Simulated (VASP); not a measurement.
# MgGa35N35 (a cell with a defect) in VASP: notebook

Runs on MgGa35N35 (a cell with a defect). Level: PBE. Tasks: single point.

Program: VASP 6.6.1. These are calculated values, not measurements. Logs are shortened: lines on timing, memory, paths and dates and some standing lists are left out, and cuts for length are marked.

### 1 The cell of the first run

The cell holds a defect, 71 atoms: a = 9.656 Å, b = 9.656 Å, c = 10.487 Å, α = 90.00°, β = 90.00°, γ = 120.00°.

### 2 Single point, PBE

Contents of INCAR:

```
SYSTEM = MgGa35N35
ALGO = Normal
EDIFF = 1E-6
ENCUT = 520
GGA = PE
GGA_COMPAT = .False.
ISIF = 2
ISMEAR = 0
ISYM = -1
LASPH = .True.
LCHARG = .False.
LREAL = Auto
LWAVE = .False.
NBANDS = 357
NELM = 120
PREC = Accurate
SIGMA = 0.01
```

Contents of KPOINTS:

```
explicit points
1
Reciprocal
  0.25000000   0.25000000   0.25000000 1
```

Contents of POSCAR:

```
MgGa35N35
1.0
    9.6558640382      0.0000000010      0.0000000000
   -4.8279320182      8.3622235510      0.0000000000
    0.0000000000      0.0000000000     10.4870679900
Ga N Mg
35 35 1
Direct
    0.2227943578      0.1104275214      0.2491932677
    0.1111033059      0.2253847755      0.4975205521
    0.2229427962      0.1113508754      0.7481631230
    0.1101384574      0.2218375741      0.9992679419
    0.2187204120      0.4418891788      0.2502054968
    0.1101335821      0.5518430047      0.4976900012
    0.2245071088      0.4453367136      0.7513200382
    0.1100417056      0.5551195265      0.9992867982
    0.2228432813      0.7777356567      0.2490584083
    0.1102076076      0.8881648686      0.4995637499
    0.2229846074      0.7775189887      0.7483449657
    0.1104024428      0.8886733806      0.9987591264
    0.5545420617      0.1100882947      0.2494271042
    0.4468617050      0.2239977241      0.4993816356
    0.5551827355      0.1105047361      0.7492120971
    0.4438491008      0.2220274117      0.9990104022
    0.5562450538      0.4422011812      0.2507426071
    0.5540947084      0.4450729076      0.7498765784
    0.4432502376      0.5552700062      1.0009440803
    0.5566507308      0.7800460732      0.2511321377
    0.4472378836      0.8896806942      0.4992662152
    0.5543032732      0.7751828711      0.7498983378
    0.4438648500      0.8888842009      0.9990984849
    0.8871376722      0.1094330347      0.2495038422
    0.7764439711      0.2211142998      0.4988883590
    0.8884254206      0.1105917285      0.7484641901
    0.7769085305      0.2218202346      0.9988474053
    0.8870634987      0.4431075398      0.2491484982
    0.7762948365      0.5543630746      0.4990233329
    0.8882663873      0.4435080589      0.7485413676
    0.7772569670      0.5555143495      0.9990058131
    0.8886428466      0.7770353635      0.2492623048
    0.7769462443      0.8891070396      0.4989259625
    0.8885582056      0.7771606255      0.7488836311
    0.7772987525      0.8886353404      0.9990338956
    0.2228168862      0.1132160739      0.4377865695
    0.1101251712      0.2209891229      0.1890126909
    0.2211872488      0.1111499332      0.9370570600
    0.1118660339      0.2239161715      0.6860259545
    0.1101636423      0.5545109337      0.1890018582
    0.2207112627      0.4438442186      0.9400710922
    0.1116799112      0.5541099258      0.6862034239
    0.2228661412      0.7755969761      0.4375722315
    0.1111154384      0.8882481766      0.1876633613
    0.2211694063      0.7769691681      0.9372829010
    0.1112960805      0.8886003854      0.6873905730
    0.5548334238      0.1108065920      0.4375333993
    0.4435822345      0.2207847021      0.1867254493
    0.5549202416      0.1109626758      0.9373918662
    0.4448267016      0.2221452146      0.6880998602
    0.5590477757      0.4397657159      0.4352327390
    0.4422314629      0.5541274093      0.1928566958
    0.5548395723      0.4444735981      0.9395360122
    0.4428128307      0.5544659125      0.6927438835
    0.5602994273      0.7872369893      0.4352650868
    0.4436739493      0.8884787000      0.1867819388
    0.5549170561      0.7775271113      0.9395450851
    0.4447386854      0.8885521517      0.6881102683
    0.8907303937      0.1132190014      0.4374608342
    0.7770521238      0.2212324898      0.1873282113
    0.8885808825      0.1111053868      0.9371514544
    0.7774250841      0.2215363563      0.6872550637
    0.8900001451      0.4434299486      0.4373281459
    0.7780299249      0.5553330200      0.1869621211
    0.8884901801      0.4441966262      0.9371898408
    0.7775827973      0.5548101840      0.6878462062
    0.8891848407      0.7776433677      0.4376127601
    0.7782865750      0.8883529870      0.1869819332
    0.8884251023      0.7776083259      0.9372910070
    0.7776917744      0.8885557471      0.6878688543
    0.4482505752      0.5580717111      0.4981091147
```

Potentials or basis: VASP PAW PBE potentials, release 64 (Ga_d, N, Mg).

Started as:

```console
> cat potpaw_PBE.64/Ga_d/POTCAR potpaw_PBE.64/N/POTCAR potpaw_PBE.64/Mg/POTCAR > POTCAR
> mpirun -np 1 vasp_std > vasp.out
```

OUTCAR:

```text
SYSTEM = MgGa35N35
   EDIFF = 1E-6
   ENCUT = 520
   GGA = PE
   ISIF = 2
   ISMEAR = 0
   ISYM = -1
   LASPH = .True.
   LREAL = Auto
   NELM = 120
   PREC = Accurate

 ion  position               nearest neighbor table
   1  0.223  0.110  0.249-  48 1.96  44 1.97  37 1.97  36 1.98
   2  0.111  0.225  0.498-  59 1.95  36 1.97  39 1.98  71 3.23
   3  0.223  0.111  0.748-  50 1.96  46 1.97  39 1.98  38 1.98
   4  0.110  0.222  0.999-  41 1.96  61 1.96  38 1.97  37 1.99
   5  0.219  0.442  0.250-  37 1.96  40 1.96  52 1.96  71 3.23
   6  0.110  0.552  0.498-  63 1.95  43 1.97  42 1.98  71 3.24
   7  0.225  0.445  0.751-  54 1.93  39 1.97  42 1.97  41 1.98  71 3.25
   8  0.110  0.555  0.999-  41 1.96  65 1.96  45 1.97  40 1.99
   9  0.223  0.778  0.249-  56 1.96  44 1.97  40 1.97  43 1.98
  10  0.110  0.888  0.500-  67 1.96  46 1.97  36 1.99  43 1.99
  11  0.223  0.778  0.748-  58 1.96  46 1.97  42 1.98  45 1.98
  12  0.110  0.889  0.999-  69 1.96  45 1.97  38 1.97  44 1.98
  13  0.555  0.110  0.249-  56 1.97  48 1.97  60 1.97  47 1.97
  14  0.447  0.224  0.499-  51 1.93  47 1.96  50 1.98  36 1.98  71 3.22
  15  0.555  0.111  0.749-  58 1.96  50 1.96  62 1.97  49 1.97
  16  0.444  0.222  0.999-  53 1.96  49 1.97  48 1.97  38 1.97
  17  0.556  0.442  0.251-  51 1.94  48 1.97  64 1.97  52 1.98  71 3.20
  18  0.554  0.445  0.750-  54 1.94  50 1.97  66 1.98  53 1.99  71 3.21
  19  0.443  0.555  0.001-  57 1.97  41 1.97  53 1.97  52 2.01
  20  0.557  0.780  0.251-  55 1.93  56 1.97  68 1.97  52 1.99  71 3.19
  21  0.447  0.890  0.499-  55 1.92  47 1.96  58 1.98  43 1.98  71 3.21
  22  0.554  0.775  0.750-  54 1.94  58 1.97  70 1.98  57 1.99  71 3.20
  23  0.444  0.889  0.999-  57 1.96  49 1.97  56 1.97  45 1.97
  24  0.887  0.109  0.250-  68 1.96  60 1.97  37 1.97  59 1.97
  25  0.776  0.221  0.499-  47 1.96  59 1.97  63 1.97  62 1.98
  26  0.888  0.111  0.748-  70 1.96  62 1.96  61 1.98  39 1.98
  27  0.777  0.222  0.999-  49 1.97  65 1.97  61 1.97  60 1.98
  28  0.887  0.443  0.249-  64 1.96  60 1.97  40 1.97  63 1.97
  29  0.776  0.554  0.499-  51 1.94  67 1.98  66 1.98  63 1.99  71 3.19
  30  0.888  0.444  0.749-  66 1.96  62 1.96  65 1.98  42 1.98
  31  0.777  0.556  0.999-  53 1.96  69 1.97  65 1.97  64 1.97
  32  0.889  0.777  0.249-  68 1.97  64 1.97  44 1.97  67 1.98
  33  0.777  0.889  0.499-  55 1.93  67 1.98  70 1.98  59 1.98  71 3.19
  34  0.889  0.777  0.749-  70 1.97  66 1.97  46 1.97  69 1.98
  35  0.777  0.889  0.999-  57 1.96  69 1.97  61 1.97  68 1.97
  36  0.223  0.113  0.438-   2 1.97   1 1.98  14 1.98  10 1.99
  37  0.110  0.221  0.189-   5 1.96  24 1.97   1 1.97   4 1.99
  38  0.221  0.111  0.937-   4 1.97  12 1.97  16 1.97   3 1.98
  39  0.112  0.224  0.686-   7 1.97   2 1.98  26 1.98   3 1.98
[... 29 lines left out ...]
  69  0.888  0.778  0.937-  12 1.96  31 1.97  35 1.97  34 1.98
  70  0.778  0.889  0.688-  26 1.96  34 1.97  22 1.98  33 1.98
  71  0.448  0.558  0.498-  51 2.03  55 2.03  54 2.04  33 3.19  29 3.19  20 3.19  17 3.20  22 3.20
                            21 3.21  18 3.21  14 3.22   5 3.23   2 3.23   6 3.24   7 3.25

IMPORTANT INFORMATION: All symmetrisations will be switched off!
NOSYMM: (Re-)initialisation of all symmetry stuff for point group C_1.

----------------------------------------------------------------------------------------

                                     Primitive cell

  volume of cell :     846.7730

  direct lattice vectors                    reciprocal lattice vectors
     9.655864038  0.000000001  0.000000000     0.103564010  0.059792709  0.000000000
    -4.827932018  8.362223551  0.000000000    -0.000000000  0.119585418  0.000000000
     0.000000000  0.000000000 10.487067990     0.000000000  0.000000000  0.095355537

  length of vectors
     9.655864038  9.655864036 10.487067990     0.119585418  0.119585418  0.095355537

  position of ions in fractional coordinates (direct lattice)
     0.222794358  0.110427521  0.249193268
     0.111103306  0.225384775  0.497520552
     0.222942796  0.111350875  0.748163123
[... 51 lines left out ...]
   PSTRESS=    0.0 pullay stress
   NELECT =     632.0000    total number of electrons
   NUPDOWN=      -1.0000    fix difference up-down
   EMIN   =  10.00;   EMAX   =-10.00  energy-range for DOS
   EFERMI =   0.00;   METHOD = LEGACY
   ISMEAR =     0;   SIGMA  =   0.01  broadening in eV -4-tet -1-fermi 0-gaus
   EFERMI_NEDOS =   21; number of points for ismear=-14 and -15
   IALGO  =     38    algorithm
   IMIX   =      4    mixing-type and parameters
     AMIX     =   0.40;   BMIX     =  1.00
     AMIX_MAG =   1.60;   BMIX_MAG =  1.00
  volume/ion in A,a.u.               =      11.93        80.48
  Fermi-wavevector in a.u.,A,eV,Ry     =   1.484995  2.806233 30.003687  2.205209
  Thomas-Fermi vector in A             =   2.598462
   LORBIT       =      0    0 simple, 1 ext, 2 COOP (PROOUT), +10 PAW based schemes
   GGA     = PE    functional components
   LHFCALC =     F    Hartree Fock is set to
   AEXX    =    0.0000 exact exchange contribution
   IVDW    =     0    specifies the selected vdW correction
   LEPSILON=     F    determine dielectric tensor
   LRPA    =     F    only Hartree local field effects (RPA)
 non-spin polarized calculation
 Gauss-broadening in eV      SIGMA  =   0.01
  energy-cutoff  :      520.00
  volume of cell :      846.77
 maximum number of plane-waves:     22813
 NGX is ok and might be reduce to    72
   NGX = 35   NGY = 35   NGZ = 39

 number of electron     631.9999637 magnetization

 Free energy of the ion-electron system (eV)
  ---------------------------------------------------
  ext. energy  EPLUGINS =         0.00000000
  ---------------------------------------------------
  free energy    TOTEN  =      -427.80320151 eV

  energy without entropy =     -427.80320151  energy(sigma->0) =     -427.80320151

 E-fermi :   4.9914     XC(G=0): -11.4321

 val. band max:        4.8801792851   @ k =   0.2500   0.2500   0.2500
 cond. band min:       7.5264955506   @ k =   0.2500   0.2500   0.2500
 fundamental gap:      2.6463162655
 Fermi energy:         4.9913796002

 k-point     1 :       0.2500    0.2500    0.2500
  band No.  band energies     occupation
      1     -10.6265      2.00000
      2     -10.4584      2.00000
      3     -10.4177      2.00000
      4     -10.3714      2.00000
      5     -10.2567      2.00000
      6     -10.2071      2.00000
[... 320 lines left out ...]
    327       9.7976      0.00000
    328       9.8818      0.00000
 [bands above 328 left out]

------------------------ aborting loop because EDIFF is reached ----------------------------------------

  FORCE on cell =-STRESS in cart. coord.  units (eV):
  Direction    XX          YY          ZZ          XY          YZ          ZX
  --------------------------------------------------------------------------------------
  -------------------------------------------------------------------------------------
  Total        1.2870229     -2.5339881      0.9972997     -2.4976184      0.2885808      0.3887593
  in kB        2.4351732     -4.7945533      1.8869887     -4.7257384      0.5460231      0.7355707
  external PRESSURE =      -0.1574638 kB  Pullay stress =       0.0000000 kB

 VOLUME and BASIS-vectors are now :
 -----------------------------------------------------------------------------
  energy-cutoff  :      520.00
  volume of cell :      846.77
      direct lattice vectors                 reciprocal lattice vectors
     9.655864038  0.000000001  0.000000000     0.103564010  0.059792709  0.000000000
    -4.827932018  8.362223551  0.000000000    -0.000000000  0.119585418  0.000000000
     0.000000000  0.000000000 10.487067990     0.000000000  0.000000000  0.095355537

 POSITION                                       TOTAL-FORCE (eV/Angst)
 -----------------------------------------------------------------------------------
      1.61814      0.92342      2.61331         0.002736     -0.001050      0.004073
     -0.01534      1.88472      5.21753        -0.005492      0.009019     -0.005315
      1.61511      0.93114      7.84604         0.001742     -0.001329     -0.007280
     -0.00753      1.85506     10.47939        -0.001139     -0.002334      0.001384
     -0.02148      3.69518      2.62392         0.006462      0.017607      0.021204
     -1.60083      4.61463      5.21931         0.009600     -0.005793     -0.014789
[... 63 lines left out ...]
      3.21940      7.43030      7.21373         0.005417      0.002760      0.005435
      1.63391      4.66672      5.22370         0.011718      0.005503      0.012686
 -----------------------------------------------------------------------------------
    total drift:                               -0.006035     -0.005554      0.025228

  FREE ENERGIE OF THE ION-ELECTRON SYSTEM (eV)
  ---------------------------------------------------
  free  energy   TOTEN  =      -427.8032015090 eV

  energy  without entropy=     -427.8032015090  energy(sigma->0) =     -427.80320151
```

Run time: 20 min. Hardware: 1 thread of Intel Xeon Platinum 8259CL at 2.50GHz (Skylake/Cascade Lake), shared host; peak memory 0.93 GiB.

Results:

| Quantity | Value |
| --- | --- |
| Free energy | -427.8032 eV |
| Pressure | 0.0 GPa |
| Largest force | 0.028 eV/Å |
| Band gap on the k mesh | 2.65 eV |

Forces in eV/Å, atoms in the order of the input:
```
Ga   0.003 -0.001  0.004
Ga  -0.005  0.009 -0.005
Ga   0.002 -0.001 -0.007
Ga  -0.001 -0.002  0.001
Ga   0.006  0.018  0.021
Ga   0.010 -0.006 -0.015
Ga   0.009  0.001 -0.005
Ga   0.000 -0.001  0.005
Ga   0.001  0.003  0.005
Ga  -0.003 -0.004 -0.001
Ga   0.001  0.002 -0.004
Ga   0.001  0.001  0.002
Ga   0.003  0.001  0.007
Ga   0.004  0.005 -0.005
Ga   0.000  0.002 -0.004
Ga   0.001 -0.002  0.003
Ga   0.003  0.002  0.013
Ga  -0.005  0.001 -0.011
Ga  -0.002  0.000  0.002
Ga   0.001  0.007  0.019
Ga   0.013 -0.005 -0.011
Ga   0.001 -0.006 -0.011
Ga   0.000  0.001  0.007
Ga  -0.004 -0.001  0.008
Ga  -0.002 -0.003 -0.002
Ga  -0.002 -0.001 -0.006
Ga  -0.002 -0.003  0.003
Ga   0.002 -0.001  0.006
Ga  -0.012 -0.001 -0.003
Ga  -0.003 -0.002 -0.006
Ga   0.000  0.001  0.003
Ga   0.001  0.001  0.005
Ga  -0.014 -0.008 -0.005
Ga  -0.002  0.000 -0.004
Ga   0.001  0.001  0.006
N    0.004 -0.001  0.000
N   -0.001 -0.002  0.001
N   -0.001  0.000  0.002
N    0.001 -0.003  0.006
N   -0.003  0.001 -0.007
N   -0.004 -0.002  0.001
N    0.000 -0.002  0.008
N   -0.001  0.004  0.000
N   -0.001  0.001 -0.002
N    0.000  0.001 -0.002
N    0.001  0.000  0.003
N   -0.005 -0.003  0.001
N   -0.001  0.001 -0.006
N   -0.001 -0.001 -0.001
N    0.000 -0.003  0.002
N   -0.021  0.002 -0.005
N    0.006  0.003 -0.017
N    0.004 -0.001  0.001
N   -0.004 -0.002  0.000
N   -0.009 -0.019 -0.003
N   -0.001  0.000 -0.008
N    0.001  0.004  0.001
N   -0.003  0.003  0.004
N    0.002 -0.001  0.001
N    0.002  0.000 -0.002
N    0.000  0.001  0.001
N    0.001 -0.001  0.001
N    0.000  0.000 -0.001
N    0.002 -0.001 -0.008
N    0.000 -0.001 -0.002
N    0.004  0.002  0.003
N    0.001  0.000  0.001
N    0.002  0.002 -0.006
N    0.001  0.002 -0.001
N    0.005  0.003  0.005
Mg   0.012  0.006  0.013
```

(Continued in part 2 of 2.)
